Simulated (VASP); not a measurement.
Wanted: the native input for a VASP 6.6.1 run.

```
Task                   : single point
Functional             : PBEsol
Potentials or basis    : VASP PAW PBE potentials, release 64 (Cd, S, Se, Zn)
Cutoff                 : 400 eV
k mesh                 : 6 × 6 × 4
Occupations            : fermi-dirac, width 0.05 eV
Spin                   : no spin polarisation
Dipole correction      : no
Further INCAR settings : ALGO = Normal; EDIFF = 1e-06; NBANDS = 26
```

The structure of ZnCdSeS lies in POSCAR:

```
ZnCdSeS
1.0
    2.9122460000      2.9122460000      0.0000000000
   -2.9122460000      2.9122460000      0.0000000000
    0.0000000000      0.0000000000      5.5980721793
Cd S Se Zn
1 1 1 1
Direct
    0.0000000000      0.0000000000      0.0205830000
    0.5000000000      0.0000000000      0.2819030000
    0.0000000000      0.5000000000      0.7323760000
    0.5000000000      0.5000000000      0.4946980000
```

One way to write it, as run:

INCAR

```
ALGO = Normal
EDIFF = 1E-6
ENCUT = 400
GGA = PS
GGA_COMPAT = F
ISIF = 2
ISMEAR = -1
LASPH = T
LCHARG = T
LELF = T
LREAL = F
LVHAR = T
LWAVE = F
NBANDS = 26
NELM = 120
PREC = Accurate
SIGMA = 0.05
```

KPOINTS

```
k-points
0
Gamma
  6 6 4
```

Potentials or basis: VASP PAW PBE potentials, release 64 (Cd, S, Se, Zn).

Run with:

```console
$ cat potpaw_PBE.64/Cd/POTCAR potpaw_PBE.64/S/POTCAR potpaw_PBE.64/Se/POTCAR potpaw_PBE.64/Zn/POTCAR > POTCAR
$ mpirun -np 1 vasp_std > vasp.out
```

It gave:

* Pressure: -0.9 GPa
* Largest force: 0.035 eV/Å
* Band gap on the k mesh: 0.97 eV

Caveat: the PAW data sets were made with another functional, which shifts forces and pressure a little.

Wall time 99 s on 1 thread of Intel Xeon 8481C, with other jobs on the host, peak memory 0.24 GiB.
